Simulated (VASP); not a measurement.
# Ag6PdRh3: single point with PBE

Ag6PdRh3:

```
Rh Pd Ag
1.0
    -6.01368    4.04378    1.98578
     6.01465    4.07785   -2.05100
    -1.99391   -4.01214   -5.98866
Rh Pd Ag
6 2 12
Direct
  0.03529 0.35027 0.88845
  0.17445 0.39242 0.59403
  0.62812 0.21939 0.81720
  0.76848 0.25615 0.50076
  0.88935 0.29610 0.19810
  0.94405 0.62914 0.09351
  0.00515 0.00758 0.00478
  0.45923 0.15432 0.10600
  0.09974 0.70739 0.80649
  0.54731 0.84993 0.89503
  0.15848 0.05995 0.70850
  0.24663 0.75016 0.50026
  0.64813 0.54839 0.70035
  0.70232 0.90476 0.60063
  0.30710 0.10516 0.40783
  0.33795 0.44422 0.29558
  0.40006 0.80341 0.20129
  0.79585 0.59639 0.39724
  0.85304 0.94519 0.29386
  0.49389 0.49647 0.99417
```

```json
{
 "Program": "VASP 6.6.1",
 "Task": "single point",
 "Functional": "PBE",
 "Potentials or basis": "VASP PAW PBE potentials, release 64 (Rh_pv, Pd, Ag)",
 "Cutoff": "520 eV",
 "k mesh": "2 × 2 × 2, shifted",
 "Occupations": "gaussian, width 0.1 eV",
 "Spin": "no spin polarisation"
}
```

| Property | Result |
| --- | --- |
| Pressure | -0.1 GPa |
| Largest force | 0.022 eV/Å |

Forces on the atoms (eV/Å):
```
Rh   0.003  0.008  0.002
Rh   0.001 -0.003  0.008
Rh   0.005 -0.018  0.008
Rh  -0.003  0.007 -0.001
Rh  -0.019  0.000 -0.012
Rh   0.000  0.008 -0.008
Pd   0.001  0.007 -0.004
Pd   0.000  0.004  0.005
Ag   0.007 -0.003 -0.005
Ag   0.003  0.003  0.000
Ag   0.002  0.003 -0.003
Ag  -0.002  0.004  0.000
Ag  -0.002  0.002 -0.003
Ag   0.004 -0.007  0.001
Ag   0.003 -0.006  0.004
Ag   0.002 -0.004  0.004
Ag   0.003 -0.005  0.001
Ag   0.001 -0.005 -0.007
Ag  -0.008  0.003  0.006
Ag  -0.002  0.002  0.004
```

Levels at points of the mesh, in eV from the Fermi level:
```tsv
k point	band 117	band 118	band 119	band 120	band 121	band 122	band 123	band 124	band 125	band 126
(0.25, 0.25, 0.25)	-0.34	-0.24	-0.18	-0.12	-0.06	0.11	0.93	1.02	1.10	1.18
```

Run time: 9.4 min on 1 thread of Intel(R) Xeon(R) Platinum 8124M CPU @ 3.00GHz (Skylake/Cascade Lake), on a shared host, peak memory 0.51 GiB.

Caveat: the k points lie up to 0.52 Å⁻¹ apart.
